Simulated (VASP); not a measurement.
# Ge (Fd-3m) in VASP: vibrations by perturbation theory with PBE

Aim: the vibrations by perturbation theory of Ge with PBE.

Everything below comes from runs of VASP 6.6.1. Logs are shortened: lines on timing, memory, paths and dates and some standing lists are left out, and cuts for length are marked.

### 1 The cell of the first run

Symmetry: Fd-3m, No. 227, cubic system. The conventional cell has a = 5.761 Å, b = 5.761 Å, c = 5.761 Å, α = 90.00°, β = 90.00°, γ = 90.00°. Within 3.3 Å of Ge (site symmetry -43m) lie 4 Ge at 2.49 Å.

### 2 Vibrations by perturbation theory, PBE

Input file INCAR:

```
SYSTEM = Ge
ALGO = Normal
EDIFF = 1E-8
ENCUT = 520
GGA = PE
IBRION = 8
ISIF = 2
ISMEAR = 0
LASPH = .TRUE.
LCHARG = .TRUE.
LREAL = .FALSE.
LWAVE = .FALSE.
NBANDS = 21
NELM = 80
NSW = 1
PREC = Accurate
SIGMA = 0.15
```

Input file KPOINTS:

```
k-points
0
G
  18 18 18
  0 0 0
```

Input file POSCAR:

```
Ge
1.0
    0.0000000000      2.8805347709      2.8805347709
    2.8805347709      0.0000000000      2.8805347709
    2.8805347709      2.8805347709      0.0000000000
Ge
2
Direct
    0.5000000000      0.5000000000      0.5000000000
    0.7500000000      0.7500000000      0.7500000000
```

Potentials or basis: VASP PAW PBE potentials, release 64 (Ge_d).

Started as:

```
cat potpaw_PBE.64/Ge_d/POTCAR > POTCAR
mpirun -np 1 vasp_std > vasp.out
```

OUTCAR:

```text
SYSTEM = Ge
   EDIFF = 1E-8
   ENCUT = 520
   GGA = PE
   IBRION = 8
   ISIF = 2
   ISMEAR = 0
   LASPH = .TRUE.
   LREAL = .FALSE.
   NELM = 80
   NSW = 1
   PREC = Accurate

 ion  position               nearest neighbor table
   1  0.500  0.500  0.500-   2 2.49   2 2.49   2 2.49   2 2.49
   2  0.750  0.750  0.750-   1 2.49   1 2.49   1 2.49   1 2.49

  LATTYP: Found a face centered cubic cell.
 ALAT       =     5.7610695418

  Lattice vectors:

 A1 = (   0.0000000000,   2.8805347709,   2.8805347709)
 A2 = (   2.8805347709,   0.0000000000,   2.8805347709)
 A3 = (   2.8805347709,   2.8805347709,   0.0000000000)

Analysis of symmetry for initial positions (statically):
=====================================================================
 Subroutine PRICEL returns:
 Original cell was already a primitive cell.

 Routine SETGRP: Setting up the symmetry group for a
 face centered cubic supercell.

 Subroutine GETGRP returns: Found 48 space group operations
 (whereof 24 operations were pure point group operations)
 out of a pool of 48 trial point group operations.

The static configuration has the point symmetry T_d .
 The point group associated with its full space group is O_h .

Analysis of symmetry for dynamics (positions and initial velocities):
=====================================================================
 Subroutine PRICEL returns:
 Original cell was already a primitive cell.

 Routine SETGRP: Setting up the symmetry group for a
 face centered cubic supercell.

 Subroutine GETGRP returns: Found 48 space group operations
 (whereof 24 operations were pure point group operations)
 out of a pool of 48 trial point group operations.

The dynamic configuration has the point symmetry T_d .
 The point group associated with its full space group is O_h .

 Subroutine INISYM returns: Found 48 space group operations
 (whereof 24 operations are pure point group operations),
 and found     1 'primitive' translations

----------------------------------------------------------------------------------------

                                     Primitive cell

  volume of cell :      47.8024

  direct lattice vectors                    reciprocal lattice vectors
     0.000000000  2.880534771  2.880534771    -0.173578880  0.173578880  0.173578880
     2.880534771  0.000000000  2.880534771     0.173578880 -0.173578880  0.173578880
     2.880534771  2.880534771  0.000000000     0.173578880  0.173578880 -0.173578880

  length of vectors
     4.073691340  4.073691340  4.073691340     0.300647440  0.300647440  0.300647440

  position of ions in fractional coordinates (direct lattice)
     0.500000000  0.500000000  0.500000000
     0.750000000  0.750000000  0.750000000

  ion indices of the primitive-cell ions
   primitive index   ion index
                 1           1
                 2           2

----------------------------------------------------------------------------------------

 KPOINTS: k-points

Automatic generation of k-mesh.
 Grid dimensions read from file:
 generate k-points for:   18   18   18

 Generating k-lattice:

  Cartesian coordinates                     Fractional coordinates (reciprocal lattice)
    -0.009643271  0.009643271  0.009643271     0.055555556  0.000000000  0.000000000
     0.009643271 -0.009643271  0.009643271     0.000000000  0.055555556  0.000000000
     0.009643271  0.009643271 -0.009643271     0.000000000  0.000000000  0.055555556
[... 69 lines left out ...]
   NUPDOWN=      -1.0000    fix difference up-down
   EMIN   =  10.00;   EMAX   =-10.00  energy-range for DOS
   EFERMI =   0.00;   METHOD = LEGACY
   ISMEAR =     0;   SIGMA  =   0.15  broadening in eV -4-tet -1-fermi 0-gaus
   EFERMI_NEDOS =   21; number of points for ismear=-14 and -15
   IALGO  =     38    algorithm
   IMIX   =      4    mixing-type and parameters
     AMIX     =   0.40;   BMIX     =  1.00
     AMIX_MAG =   1.60;   BMIX_MAG =  1.00
  volume/ion in A,a.u.               =      23.90       161.29
  Fermi-wavevector in a.u.,A,eV,Ry     =   1.369760  2.588471 25.527818  1.876242
  Thomas-Fermi vector in A             =   2.495606
   LORBIT       =      0    0 simple, 1 ext, 2 COOP (PROOUT), +10 PAW based schemes
   GGA     = PE    functional components
   LHFCALC =     F    Hartree Fock is set to
   AEXX    =    0.0000 exact exchange contribution
   IVDW    =     0    specifies the selected vdW correction
   LEPSILON=     F    determine dielectric tensor
   LRPA    =     F    only Hartree local field effects (RPA)
 non-spin polarized calculation
 Gauss-broadening in eV      SIGMA  =   0.15
  energy-cutoff  :      520.00
  volume of cell :       47.80
 maximum number of plane-waves:      1307
   NGX = 15   NGY = 15   NGZ = 15

--------------------------------------- Ionic step        1  -------------------------------------------

 number of electron      27.9999979 magnetization

 Free energy of the ion-electron system (eV)
  ---------------------------------------------------
  ext. energy  EPLUGINS =         0.00000000
  ---------------------------------------------------
  free energy    TOTEN  =        -9.03747971 eV

  energy without entropy =       -9.03683329  energy(sigma->0) =       -9.03715650

 E-fermi :   4.4975     XC(G=0):  -9.6705

 val. band max:        4.4771587398   @ k =   0.0000   0.0000   0.0000
 cond. band min:       4.5021172693   @ k =   0.5000   0.0000   0.0000
 fundamental gap:      0.0249585296
 Fermi energy:         4.4975260324

 k-point     1 :       0.0000    0.0000    0.0000
  band No.  band energies     occupation
      1     -20.2689      2.00000
      2     -20.2689      2.00000
      3     -20.2689      2.00000
      4     -20.2367      2.00000
      5     -20.2367      2.00000
      6     -20.0538      2.00000
[... 565 lines left out ...]
     20      12.4914      0.00000
     21      13.3128      0.00000

 [... further k-points ...]

------------------------ aborting loop because EDIFF is reached ----------------------------------------

  FORCE on cell =-STRESS in cart. coord.  units (eV):
  Direction    XX          YY          ZZ          XY          YZ          ZX
  --------------------------------------------------------------------------------------
  -------------------------------------------------------------------------------------
  Total       -0.0107874     -0.0107874     -0.0107874      0.0000000      0.0000000      0.0000000
  in kB       -0.3615568     -0.3615568     -0.3615568      0.0000000      0.0000000      0.0000000
  external PRESSURE =      -0.3615568 kB  Pullay stress =       0.0000000 kB

 VOLUME and BASIS-vectors are now :
 -----------------------------------------------------------------------------
  energy-cutoff  :      520.00
  volume of cell :       47.80
      direct lattice vectors                 reciprocal lattice vectors
     0.000000000  2.880534771  2.880534771    -0.173578880  0.173578880  0.173578880
     2.880534771  0.000000000  2.880534771     0.173578880 -0.173578880  0.173578880
     2.880534771  2.880534771  0.000000000     0.173578880  0.173578880 -0.173578880

 POSITION                                       TOTAL-FORCE (eV/Angst)
 -----------------------------------------------------------------------------------
      2.88053      2.88053      2.88053        -0.000000     -0.000000     -0.000000
      4.32080      4.32080      4.32080         0.000000      0.000000      0.000000
 -----------------------------------------------------------------------------------
    total drift:                                0.000000     -0.000000     -0.000000

  FREE ENERGIE OF THE ION-ELECTRON SYSTEM (eV)
  ---------------------------------------------------
  free  energy   TOTEN  =        -9.0374797082 eV

  energy  without entropy=       -9.0368332881  energy(sigma->0) =       -9.03715650

[... ionic steps 2 to 3 ...]

--------------------------------------- Ionic step        4  -------------------------------------------

 Free energy of the ion-electron system (eV)
  ---------------------------------------------------
  ---------------------------------------------------
  free energy    TOTEN  =        -0.19366339 eV

  energy without entropy =       -0.19366339

------------------------ aborting loop because EDIFF is reached ----------------------------------------

 INTERNAL STRAIN TENSOR  FOR ION    1  DIRECTION 1   (eV/Angst):
 -----------------------------------------------------------------------------
    -0.00460  0.00000  0.00000
     0.00000  0.00285  7.03837
     0.00000  7.03837  0.00285

 INTERNAL STRAIN TENSOR FOR ION    2 for displacements in x,y,z  (eV/Angst):
          X           Y           Z          XY          YZ          ZX
  --------------------------------------------------------------------------------
  x     0.00000    -0.00000    -0.00000     0.00000    -7.03837     0.00000
  y     0.00000     0.00000     0.00000     0.00000     0.00000    -7.03837
  z    -0.00000    -0.00000     0.00000    -7.03837     0.00000     0.00000

 SECOND DERIVATIVES (NOT SYMMETRIZED)
 ------------------------------------
               1X          1Y          1Z          2X          2Y          2Z
  1X   -10.009283    0.000000    0.000000   10.009283    0.000000    0.000000
  1Y     0.000000  -10.009283    0.000000    0.000000   10.009283    0.000000
  1Z     0.000000    0.000000  -10.009283    0.000000    0.000000   10.009283
  2X    10.009283    0.000000    0.000000  -10.009283    0.000000    0.000000
  2Y     0.000000   10.009283    0.000000    0.000000  -10.009283    0.000000
  2Z     0.000000    0.000000   10.009283    0.000000    0.000000  -10.009283

 Eigenvectors and eigenvalues of the dynamical matrix
 ----------------------------------------------------

   1 f  =    8.208598 THz    51.576142 2PiTHz  273.809352 cm-1    33.948018 meV
             X         Y         Z           dx          dy          dz
      2.880535  2.880535  2.880535     0.000000   -0.707107    0.000000
      4.320802  4.320802  4.320802     0.000000    0.707107    0.000000
[... 21 lines left out ...]
   6 f  =    0.000000 THz     0.000000 2PiTHz    0.000000 cm-1     0.000000 meV
             X         Y         Z           dx          dy          dz
      2.880535  2.880535  2.880535     0.000000    0.000000    0.707107
      4.320802  4.320802  4.320802     0.000000    0.000000    0.707107

--------------------------------------------------------------------------------------------------------

 ELASTIC MODULI CONTR FROM IONIC RELAXATION (kBar)
 Direction    XX          YY          ZZ          XY          YZ          ZX
 --------------------------------------------------------------------------------
 XX          -0.0000      0.0000      0.0000     -0.0000      0.0000      0.0000
 YY           0.0000     -0.0000     -0.0000     -0.0000     -0.0000      0.0000
 ZZ           0.0000     -0.0000     -0.0000      0.0000     -0.0000      0.0000
 XY          -0.0000     -0.0000      0.0000   -165.8833      0.0000      0.0000
 YZ           0.0000     -0.0000     -0.0000      0.0000   -165.8833      0.0000
 ZX           0.0000      0.0000      0.0000      0.0000      0.0000   -165.8833
 --------------------------------------------------------------------------------
```

Run time: 13 min. Hardware: 1 thread of Intel Xeon 6975P-C (Granite Rapids), shared host; peak memory 1.5 GiB.

What came out:

```
Highest phonon frequency at Γ : 274 cm⁻¹
```

Phonon frequencies in cm⁻¹ (negative: imaginary):
| q point | frequencies |
| --- | --- |
| (0.000, 0.000, 0.000) | 0 0 0 274 274 274 |
